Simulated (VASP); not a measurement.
# AlNi (Pm-3m) in VASP: a series of runs

Runs on AlNi. Level: PBEsol. Tasks: elastic constants.

Program: VASP 6.6.1. These are calculated values, not measurements. Logs are shortened: lines on timing, memory, paths and dates and some standing lists are left out, and cuts for length are marked.

**1. The cell of the first run**

The structure is cubic, space group Pm-3m (No. 221). Conventional cell: a = 2.813 Å, b = 2.813 Å, c = 2.813 Å, α = 90.00°, β = 90.00°, γ = 90.00°. Within 3.2 Å of Al (site symmetry m-3m) lie 8 Ni at 2.44 Å and 6 Al at 2.81 Å. Ni (site symmetry m-3m) has 8 Al at 2.44 Å and 6 Ni at 2.81 Å within 3.2 Å.

**2. Elastic constants, PBEsol**

The input, INCAR:

```
PREC = Accurate
ENCUT = 600
EDIFF = 1E-8
ISMEAR = -1
SIGMA = 0.05
LREAL = False
LASPH = True
NELM = 80
ALGO = Normal
ISIF = 3
LWAVE = False
LCHARG = True
GGA = PS
IBRION = 6
NFREE = 2
POTIM = 0.015
NSW = 1
```

The input, KPOINTS:

```
regular mesh
0
Gamma
  16 16 16
```

The input, POSCAR:

```
AlNi
1.0
    2.8133665358      0.0000000000      0.0000000000
    0.0000000000      2.8133665358      0.0000000000
    0.0000000000      0.0000000000      2.8133665358
Al Ni
1 1
Direct
    0.0000000000      0.0000000000      0.0000000000
    0.5000000000      0.5000000000      0.5000000000
```

Potentials or basis: VASP PAW PBE potentials, release 64 (Al, Ni).

Launch:

```bash
cat potpaw_PBE.64/Al/POTCAR potpaw_PBE.64/Ni/POTCAR > POTCAR
mpirun -np 1 vasp_std > vasp.out
```

OUTCAR:

```text
PREC = Accurate
   ENCUT = 600
   EDIFF = 1E-8
   ISMEAR = -1
   LREAL = False
   LASPH = True
   NELM = 80
   ISIF = 3
   GGA = PS
   IBRION = 6
   NFREE = 2
   POTIM = 0.015
   NSW = 1

 ion  position               nearest neighbor table
   1  0.000  0.000  0.000-   2 2.44   2 2.44   2 2.44   2 2.44   2 2.44   2 2.44   2 2.44   2 2.44

   2  0.500  0.500  0.500-   1 2.44   1 2.44   1 2.44   1 2.44   1 2.44   1 2.44   1 2.44   1 2.44

  LATTYP: Found a simple cubic cell.
 ALAT       =     2.8133665358

  Lattice vectors:

 A1 = (   2.8133665358,   0.0000000000,   0.0000000000)
 A2 = (   0.0000000000,   2.8133665358,   0.0000000000)
 A3 = (   0.0000000000,   0.0000000000,   2.8133665358)

Analysis of symmetry for initial positions (statically):
=====================================================================
 Subroutine PRICEL returns:
 Original cell was already a primitive cell.

 Routine SETGRP: Setting up the symmetry group for a
 simple cubic supercell.

 Subroutine GETGRP returns: Found 48 space group operations
 (whereof 48 operations were pure point group operations)
 out of a pool of 48 trial point group operations.

The static configuration has the point symmetry O_h .

Analysis of symmetry for dynamics (positions and initial velocities):
=====================================================================
 Subroutine PRICEL returns:
 Original cell was already a primitive cell.

 Routine SETGRP: Setting up the symmetry group for a
 simple cubic supercell.

 Subroutine GETGRP returns: Found 48 space group operations
 (whereof 48 operations were pure point group operations)
 out of a pool of 48 trial point group operations.

The dynamic configuration has the point symmetry O_h .

 Subroutine INISYM returns: Found 48 space group operations
 (whereof 48 operations are pure point group operations),
 and found     1 'primitive' translations

----------------------------------------------------------------------------------------

                                     Primitive cell

  volume of cell :      22.2679

  direct lattice vectors                    reciprocal lattice vectors
     2.813366536  0.000000000  0.000000000     0.355446042  0.000000000  0.000000000
     0.000000000  2.813366536  0.000000000     0.000000000  0.355446042  0.000000000
     0.000000000  0.000000000  2.813366536     0.000000000  0.000000000  0.355446042

  length of vectors
     2.813366536  2.813366536  2.813366536     0.355446042  0.355446042  0.355446042

  position of ions in fractional coordinates (direct lattice)
     0.000000000  0.000000000  0.000000000
     0.500000000  0.500000000  0.500000000

  ion indices of the primitive-cell ions
   primitive index   ion index
                 1           1
                 2           2

----------------------------------------------------------------------------------------

 KPOINTS: regular mesh

Automatic generation of k-mesh.
 Grid dimensions read from file:
 generate k-points for:   16   16   16

 Generating k-lattice:
[... 109 lines left out ...]
  free energy    TOTEN  =       -11.55390454 eV

  energy without entropy =      -11.54785091  energy(sigma->0) =      -11.55087772

------------------------ aborting loop because EDIFF is reached ----------------------------------------

  FORCE on cell =-STRESS in cart. coord.  units (eV):
  Direction    XX          YY          ZZ          XY          YZ          ZX
  --------------------------------------------------------------------------------------
  -------------------------------------------------------------------------------------
  Total        1.4007462      1.4007462      1.4007462      0.0000000      0.0000000     -0.0000000
  in kB      100.7838828    100.7838828    100.7838828      0.0000000      0.0000000     -0.0000000
  external PRESSURE =     100.7838828 kB  Pullay stress =       0.0000000 kB
[... 89 lines left out ...]
  FREE ENERGIE OF THE ION-ELECTRON SYSTEM (eV)
  ---------------------------------------------------
  free  energy   TOTEN  =       -11.5281557444 eV

  energy  without entropy=      -11.5220331765  energy(sigma->0) =      -11.52509446

[... ionic steps 4 to 14 ...]

--------------------------------------- Ionic step       15  -------------------------------------------

 number of electron      12.9999987 magnetization

------------------------ aborting loop because EDIFF is reached ----------------------------------------
[... 67 lines left out ...]
--------------------------------------- Ionic step       17  -------------------------------------------

 number of electron      12.9999993 magnetization

 Free energy of the ion-electron system (eV)
  ---------------------------------------------------
  ext. energy  EPLUGINS =         0.00000000
  ---------------------------------------------------
  free energy    TOTEN  =       -11.55305154 eV

  energy without entropy =      -11.54699872  energy(sigma->0) =      -11.55002513

 E-fermi :  10.8665     XC(G=0): -12.5165

 val. band max:       10.8522315117   @ k =   0.3750   0.2500   0.1250
 cond. band min:      10.8690719825   @ k =   0.5000   0.3750   0.3750
 fundamental gap:      0.0168404708
 Fermi energy:        10.8664841288

 k-point     1 :       0.0000    0.0000    0.0000
  band No.  band energies     occupation
      1      -0.7966      2.00000
      2       7.2714      2.00000
      3       7.2717      2.00000
      4       9.1730      2.00000
      5       9.1732      2.00000
      6       9.1732      2.00000
      7      16.6741      0.00000
      8      16.6742      0.00000
      9      16.6742      0.00000
     10      19.2479      0.00000
[... 287 lines left out ...]
 k-point    24 :       0.5000    0.1250    0.0000
  band No.  band energies     occupation
      1       3.8477      2.00000
      2       3.9706      2.00000
      3       7.8688      2.00000
      4       8.3261      2.00000
      5       8.4244      2.00000
      6       9.1598      2.00000
      7      10.1733      2.00000
      8      18.0691      0.00000
      9      19.0796      0.00000
     10      21.6807      0.00000

 [... further k-points ...]

------------------------ aborting loop because EDIFF is reached ----------------------------------------

  FORCE on cell =-STRESS in cart. coord.  units (eV):
  Direction    XX          YY          ZZ          XY          YZ          ZX
  --------------------------------------------------------------------------------------
  -------------------------------------------------------------------------------------
  Total        1.4022997      1.4047540      1.4047540      0.0000000     -0.0000000      0.0000000
  in kB      100.8956591    101.0722470    101.0722470      0.0000000     -0.0000000      0.0000000
  external PRESSURE =     101.0133844 kB  Pullay stress =       0.0000000 kB
[... 17 lines left out ...]
  FREE ENERGIE OF THE ION-ELECTRON SYSTEM (eV)
  ---------------------------------------------------
  free  energy   TOTEN  =       -11.5530515378 eV

  energy  without entropy=      -11.5469987155  energy(sigma->0) =      -11.55002513

 INTERNAL STRAIN TENSORS FROM STRAINED CELLS
 ============================================

 INTERNAL STRAIN TENSOR FOR ION    1 for displacements in x,y,z  (eV/Angst):
          X           Y           Z          XY          YZ          ZX
  --------------------------------------------------------------------------------
  x     0.00000     0.00000     0.00000     0.00000     0.00000    -0.00000
  y     0.00000     0.00000     0.00000     0.00000     0.00000     0.00000
  z     0.00000     0.00000     0.00000     0.00000     0.00000     0.00000

 INTERNAL STRAIN TENSORS FROM DISPLACED ATOMS
 ============================================

 INTERNAL STRAIN TENSOR FOR ION    1 for displacements in x,y,z  (eV/Angst):
          X           Y           Z          XY          YZ          ZX
  --------------------------------------------------------------------------------
  x     0.00000     0.00000     0.00000     0.00000     0.00000     0.00000
  y     0.00000     0.00000     0.00000     0.00000     0.00000     0.00000
  z     0.00000     0.00000     0.00000     0.00000     0.00000     0.00000

 INTERNAL STRAIN TENSOR FOR ION    2 for displacements in x,y,z  (eV/Angst):
          X           Y           Z          XY          YZ          ZX
  --------------------------------------------------------------------------------
  x     0.00000     0.00000     0.00000     0.00000     0.00000     0.00000
  y     0.00000     0.00000     0.00000     0.00000     0.00000     0.00000
  z     0.00000     0.00000     0.00000     0.00000     0.00000     0.00000

 Eigenvectors and eigenvalues of the dynamical matrix
 ----------------------------------------------------

   1 f  =   10.022958 THz    62.976105 2PiTHz  334.329905 cm-1    41.451607 meV
             X         Y         Z           dx          dy          dz
      0.000000  0.000000  0.000000     0.701319    0.439803    0.000000
      1.406683  1.406683  1.406683    -0.475279   -0.298051    0.000000
[... 21 lines left out ...]
   6 f/i=    0.002298 THz     0.014437 2PiTHz    0.076642 cm-1     0.009502 meV
             X         Y         Z           dx          dy          dz
      0.000000  0.000000  0.000000     0.560348    0.020398   -0.017838
      1.406683  1.406683  1.406683     0.826847    0.030100   -0.026322

--------------------------------------------------------------------------------------------------------

 ELASTIC MODULI CONTR FROM IONIC RELAXATION (kBar)
 Direction    XX          YY          ZZ          XY          YZ          ZX
 --------------------------------------------------------------------------------
 XX           0.0000      0.0000      0.0000      0.0000      0.0000      0.0000
 YY           0.0000      0.0000      0.0000      0.0000      0.0000      0.0000
 ZZ           0.0000      0.0000      0.0000      0.0000      0.0000      0.0000
 XY           0.0000      0.0000      0.0000      0.0000      0.0000      0.0000
 YZ           0.0000      0.0000      0.0000      0.0000      0.0000      0.0000
 ZX           0.0000      0.0000      0.0000      0.0000      0.0000      0.0000
 --------------------------------------------------------------------------------

 TOTAL ELASTIC MODULI (kBar)
 Direction    XX          YY          ZZ          XY          YZ          ZX
 --------------------------------------------------------------------------------
 XX        2793.5509   1674.6973   1674.6973      0.0000      0.0000      0.0000
 YY        1674.6973   2793.5509   1674.6973     -0.0000     -0.0000     -0.0000
 ZZ        1674.6973   1674.6973   2793.5509      0.0000     -0.0000      0.0000
 XY           0.0000     -0.0000      0.0000   1480.8479      0.0000      0.0000
 YZ           0.0000     -0.0000     -0.0000      0.0000   1480.8479      0.0000
 ZX           0.0000     -0.0000      0.0000      0.0000      0.0000   1480.8479
 --------------------------------------------------------------------------------
```

Run time: 17 min. Hardware: 1 thread of Intel Xeon Platinum 8559C (Emerald Rapids), shared host; peak memory 0.69 GiB.

What came out:

```
Elastic constants C11, C12, C44 : 289, 178, 148 GPa
Voigt bulk modulus              : 215 GPa
Highest phonon frequency at Γ   : 334 cm⁻¹
```

Phonon frequencies in cm⁻¹ (negative: imaginary):
```tsv
q point	frequencies
(0.000, 0.000, 0.000)	0 0 0 334 334 334
```

Elastic tensor in Voigt notation (GPa, in the Cartesian axes of the cell as first typed):
```
289 178 178   0   0   0
178 289 178   0   0   0
178 178 289   0   0   0
  0   0   0 148   0   0
  0   0   0   0 148   0
  0   0   0   0   0 148
```

Clamped-ion elastic tensor (GPa):
```
289 178 178   0   0   0
178 289 178   0   0   0
178 178 289   0   0   0
  0   0   0 148   0   0
  0   0   0   0 148   0
  0   0   0   0   0 148
```

Note on the elastic constants: the cell is under a pressure of 10.1 GPa, the mean of the first three numbers on OUTCAR's first "in kB" line. By the convention of its IBRION = 6 tables, VASP leaves the pressure out of the nine constants of the upper-left block (C11, C12, …, C33). The slopes of stress against strain, which give the moduli and decide stability, include it. So 10.1 GPa was added to those nine, and the others, such as C44, are unchanged. That makes C11 289 GPa in place of 279, and the Voigt bulk modulus 215 GPa in place of 205. The table in the OUTCAR excerpt is as VASP printed it.

Caveat: the cell is under stress, which shifts elastic constants; the PAW data sets were made with another functional, which shifts forces and pressure a little. Spin polarisation is off, so any magnetic state and its effect on volume and gap are missing.

**3. Elastic constants, PBEsol**

This run uses another cell than the first one, of 11.30 Å³/atom.

The input, INCAR:

```
PREC = Accurate ; ENCUT = 600
EDIFF = 1E-8 ; ISMEAR = -1
SIGMA = 0.05 ; LREAL = False
LASPH = True ; NELM = 80
ALGO = Normal ; ISIF = 3
LWAVE = False ; LCHARG = False
GGA = PS ; NBANDS = 14
IBRION = 6 ; NFREE = 2
POTIM = 0.015 ; NSW = 1
```

The input, KPOINTS:

```
Automatic mesh
0
Gamma
  16 16 16
```

The input, POSCAR:

```
AlNi
1.0
    2.8268679724      0.0000000000      0.0000000000
    0.0000000000      2.8268679724      0.0000000000
    0.0000000000      0.0000000000      2.8268679724
Al Ni
1 1
Direct
    0.0000000000      0.0000000000      0.0000000000
    0.5000000000      0.5000000000      0.5000000000
```

Potentials or basis: VASP PAW PBE potentials, release 64 (Al, Ni).

Launch:

```bash
cat potpaw_PBE.64/Al/POTCAR potpaw_PBE.64/Ni/POTCAR > POTCAR
mpirun -np 1 vasp_std > vasp.out
```

Wall time 22 min (1 thread of Intel Xeon Platinum 8559C (Emerald Rapids), shared host); peak memory 0.8 GiB.

It converged, with:

* Elastic constants C11, C12, C44: 273, 167, 142 GPa
* Voigt bulk modulus: 202 GPa
* Highest phonon frequency at Γ: 326 cm⁻¹

Phonon frequencies in cm⁻¹ (negative: imaginary):
| q point | frequencies |
| --- | --- |
| (0.000, 0.000, 0.000) | 0 0 0 326 326 326 |

Elastic tensor in Voigt notation (GPa, in the Cartesian axes of the cell as first typed):
```
273 167 167   0   0   0
167 273 167   0   0   0
167 167 273   0   0   0
  0   0   0 142   0   0
  0   0   0   0 142   0
  0   0   0   0   0 142
```

Clamped-ion elastic tensor (GPa):
```
273 167 167   0   0   0
167 273 167   0   0   0
167 167 273   0   0   0
  0   0   0 142   0   0
  0   0   0   0 142   0
  0   0   0   0   0 142
```

Note on the elastic constants: here the cell is under a pressure of 7.1 GPa, so 7.1 GPa was added to the nine constants of the upper-left block (C11, C12, …, C33). That makes C11 273 GPa in place of 266, and the Voigt bulk modulus 202 GPa in place of 195.

Caveat: the cell is under stress, which shifts elastic constants; the PAW data sets were made with another functional, which shifts forces and pressure a little. Spin polarisation is off, so any magnetic state and its effect on volume and gap are missing.
